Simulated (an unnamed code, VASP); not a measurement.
One calculation of Ag, two programs

Contents of INCAR:

```
SYSTEM = Ag
PREC = Accurate
ENCUT = 500
EDIFF = 1E-6
ISMEAR = 0
SIGMA = 0.1
LREAL = .False.
LASPH = .True.
NELM = 120
ALGO = Normal
ISIF = 2
LWAVE = .False.
LCHARG = .False.
GGA = PE
NBANDS = 12
GGA_COMPAT = .False.
```

File KPOINTS:

```
regular mesh
0
Gamma
  4 4 4
  0 0 0
```

File POSCAR:

```
Ag
1.0
    0.0000000000      3.7858129126      3.7858129126
    3.7858129126      0.0000000000      3.7858129126
    3.7858129126      3.7858129126      0.0000000000
Ag
1
Direct
    0.0000000000      0.0000000000      0.0000000000
```

Input for the unnamed code:

```yaml
crystal:
  lattice:
    - [0.0, 3.7858129126, 3.7858129126]
    - [3.7858129126, 0.0, 3.7858129126]
    - [3.7858129126, 3.7858129126, 0.0]
  atoms:
    - { symbol: Ag, position: [0.0, 0.0, 0.0] }
basis:
  ecutwfc: 420
kpoints:
  mp_grid: { grid: [4, 4, 4] }
hamiltonian:
  xc: pbe
scf:
  occupations: { method: gaussian, width: 0.1 }
output:
  forces: true
  stress: true
  eigenvalues: true
```

Alike in both runs: task single point; functional PBE; k mesh 4 × 4 × 4; occupations gaussian, width 0.1 eV; no spin polarisation.

|  | VASP | unnamed code |
| --- | --- | --- |
| version | VASP 6.6.1 | unnamed code |
| potentials or method | VASP PAW PBE potentials, release 64 (Ag) | scalar-relativistic, plane waves, PAW |
| plane-wave cutoff (eV) | 500 | 420 |
| valence electrons in the cell | 11 | 19 |

```tsv
	VASP	unnamed code	unnamed code less VASP
gap on the k mesh at the Fermi level (eV)	none	none	-
pressure (GPa)	-0.8	-0.8	0.00
```

A gap of «none» marks a metal or a gap that the smearing closes. The functional is the same, so the differences come from potentials, cutoffs and numerics. VASP's potentials hold 11 valence electrons a cell and the unnamed code's 19, so a difference there can come from the potentials and not from the codes.

Cost of the runs:

|  | unnamed code | VASP |
| --- | --- | --- |
| wall time | 0.42 s | not given |
| run on | 2 threads | 1 core |
| processor | Arm Neoverse V2 | Intel Xeon 8259CL |
| launch command | `dft run input.yaml --threads 2 --pin off --max-ram 5120MiB --backend cpu --events-out ev --progress --plain --runs-dir out` | `mpirun -np 1 vasp_std > vasp.out` |

Each time is that of a single run on a host shared with other jobs, which can slow it. A run may also have computed things that aren't shown. The unnamed code was a development build.
